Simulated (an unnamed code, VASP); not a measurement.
Hf4N: VASP beside the unnamed code

INCAR

```
ALGO = Normal
EDIFF = 1E-7
EDIFFG = -0.04
ENCUT = 600
GGA = PE
IBRION = 2
ISIF = 3
ISMEAR = 0
LASPH = True
LCHARG = False
LREAL = False
LWAVE = False
NELM = 100
NSW = 90
PREC = Accurate
SIGMA = 0.1
```

File KPOINTS:

```
k-points
0
Gamma
  6 6 6
```

The input POSCAR:

```
Hf4N
1.0
   -2.1633483000      2.1633483000      4.1212417700
    2.1633483000     -2.1633483000      4.1212417700
    2.1633483000      2.1633483000     -4.1212417700
Hf N
4 1
Direct
    0.7556089200      0.7556089200      0.0000000000
    0.5000000000      0.0000000000      0.5000000000
    0.0000000000      0.5000000000      0.5000000000
    0.2443910800      0.2443910800      0.0000000000
    0.0000000000      0.0000000000      0.0000000000
```

Input for the unnamed code:

```yaml
crystal:
  lattice:
    - [-2.1633483, 2.1633483, 4.12124177]
    - [2.1633483, -2.1633483, 4.12124177]
    - [2.1633483, 2.1633483, -4.12124177]
  atoms:
    - { symbol: Hf, position: [0.75560892, 0.75560892, 0.0] }
    - { symbol: Hf, position: [0.5, 0.0, 0.5] }
    - { symbol: Hf, position: [0.0, 0.5, 0.5] }
    - { symbol: Hf, position: [0.24439108, 0.24439108, 0.0] }
    - { symbol: "N", position: [0.0, 0.0, 0.0] }
basis:
  ecutwfc: 420
kpoints:
  mp_grid: { grid: [6, 6, 6] }
hamiltonian:
  xc: pbe
scf:
  occupations: { method: gaussian, width: 0.1 }
  lower_state_search: "off"
output:
  forces: true
  stress: true
  eigenvalues: true
relax:
  adjacent_minimum: "off"
  f_tol: 0.04
  max_steps: 70
  cell: { stress_tol: 0.4 }
```

Change from the starting cell: species swapped into the SnF4 type (I4/mmm, No. 139).

Alike in both runs: task relaxation of cell and atoms; functional PBE; k mesh 6 × 6 × 6; occupations gaussian, width 0.1 eV; no spin polarisation.

```csv
,VASP,unnamed code
version,VASP 6.6.1,unnamed code
potentials or method,"VASP PAW PBE potentials, release 64 (Hf_pv, N)","scalar-relativistic, plane waves, PAW"
plane-wave cutoff (eV),600,420
valence electrons in the cell,45,109
```

```tsv
	VASP	unnamed code	unnamed code less VASP
gap on the k mesh at the Fermi level, each at its own relaxed structure (eV)	none	none	-
relaxed volume (Å³/atom)	18.47	18.57	+0.096
relaxed length of the cell vector where the two differ most in proportion (Å)	5.582	5.589	+0.0067
```

A gap of «none» marks a metal or a gap that the smearing closes. VASP's potentials hold 45 valence electrons a cell and the unnamed code's 109, so a difference there can come from the potentials and not from the codes.

Spin-orbit coupling is off throughout. Noted on VASP's run: the volume moved by over 15 %.

Time and hardware:

- unnamed code: 43 s of wall time on 1 thread of an Intel Xeon 6985P-C (Granite Rapids), started by `dft run input.yaml --threads 1 --pin off --max-ram 2560MiB --backend cpu --events-out ev --progress --plain --runs-dir out`.

Each time is that of a single run on a host shared with other jobs, which can slow it. The unnamed code's time covers its whole relaxation, of 9 steps. The unnamed code was a development build.
